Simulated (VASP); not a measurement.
# WF2: single point with PBE+U

WF2:

```xyz
6
Lattice="4.6530 0.0000 0.0000 0.0000 4.6530 0.0000 0.0000 0.0000 3.0710" Properties=species:S:1:pos:R:3 pbc="T T T"
W     0.0000    0.0000    0.0000
W     2.3265    2.3265    1.5355
F     1.4192    1.4192    0.0000
F     3.2338    3.2338    0.0000
F     3.7457    0.9073    1.5355
F     0.9073    3.7457    1.5355
```

```
Program             : VASP 6.6.1
Task                : single point
Functional          : PBE
Potentials or basis : VASP PAW PBE potentials, release 64 (W_sv, F)
Cutoff              : 600 eV
k mesh              : 4 × 4 × 6
Occupations         : gaussian, width 0.1 eV
Spin                : collinear spin
Starting moments    : [1.0, 1.0, 0.0, 0.0, 0.0, 0.0] μB
Hubbard terms       : W d U = 6.2 eV
```

```yaml
Pressure: 75.5 GPa
Largest_force: 1.842 eV/Å
Net_moment: 4.39 μB per cell
Site_moments: W +1.83; F +0.05 μB
Valence_electrons_inside_the_program's_atomic_spheres: W 12.23; F 6.21
```

Forces in eV/Å, atoms in the order of the input:
```
W    0.000  0.000  0.000
W    0.000  0.000  0.000
F   -1.303 -1.303  0.000
F    1.303  1.303  0.000
F   -1.303  1.303  0.000
F    1.303 -1.303  0.000
```

Stress tensor (GPa, compression positive):
```
 62.03   0.00   0.00
  0.00  62.03   0.00
  0.00   0.00 102.34
```

Levels at points of the mesh, in eV from the Fermi level:
Spin up:
```csv
k point,band 26,band 27,band 28,band 29,band 30,band 31,band 32,band 33,band 34,band 35
"(0.00, 0.00, 0.00)",-3.55,-3.18,-3.18,-3.18,-1.65,-1.41,2.68,4.49,4.49,5.32
"(0.50, 0.00, 0.00)",-3.10,-2.93,-2.93,-2.46,-2.46,1.02,1.02,4.09,4.09,5.05
"(0.50, 0.50, 0.00)",-3.33,-3.14,-3.14,-2.40,-2.40,1.58,1.58,2.86,2.86,5.27
"(0.00, 0.00, 0.50)",-3.28,-3.09,-3.09,-1.77,-1.77,3.30,3.30,4.58,4.58,5.78
"(0.50, 0.00, 0.50)",-4.38,-2.44,-2.44,-1.49,-1.49,3.35,3.35,4.24,4.24,5.74
"(0.50, 0.50, 0.50)",-3.52,-3.19,-3.19,-1.55,-1.55,3.35,3.35,4.25,4.25,6.30
```
Spin down:
| k point | band 24 | band 25 | band 26 | band 27 | band 28 | band 29 |
| --- | --- | --- | --- | --- | --- | --- |
| (0.00, 0.00, 0.00) | -8.73 | -2.21 | -1.93 | -0.52 | 2.89 | 2.99 |
| (0.50, 0.00, 0.00) | -9.19 | -1.66 | -1.66 | 1.69 | 1.69 | 3.04 |
| (0.50, 0.50, 0.00) | -9.68 | -1.83 | -1.83 | 2.55 | 2.55 | 3.12 |
| (0.00, 0.00, 0.50) | -9.47 | -0.11 | -0.11 | 1.73 | 1.73 | 2.10 |
| (0.50, 0.00, 0.50) | -9.45 | 0.02 | 0.02 | 1.41 | 1.41 | 2.74 |
| (0.50, 0.50, 0.50) | -9.21 | 0.23 | 0.23 | 1.84 | 1.84 | 2.38 |

Eigenvalues of the final occupation matrices:
```csv
site,spin,trace,eigenvalues
site 1 d,1,2.81,0.15 0.16 0.81 0.84 0.85
site 1 d,2,1.01,0.03 0.04 0.13 0.15 0.66
site 2 d,1,2.81,0.15 0.16 0.81 0.84 0.85
site 2 d,2,1.01,0.03 0.04 0.13 0.15 0.66
```

It took 4.1 min on 1 thread of Oxide Virtual Turin-like Processor, on a shared host, peak memory 0.26 GiB.

Caveat: the stress differs along the axes, from 62 to 102 GPa; spin-orbit coupling is left out, which moves the levels of the heavy elements; forces of over 1 eV/Å act on the atoms, so gaps and moduli don't describe the material at rest.
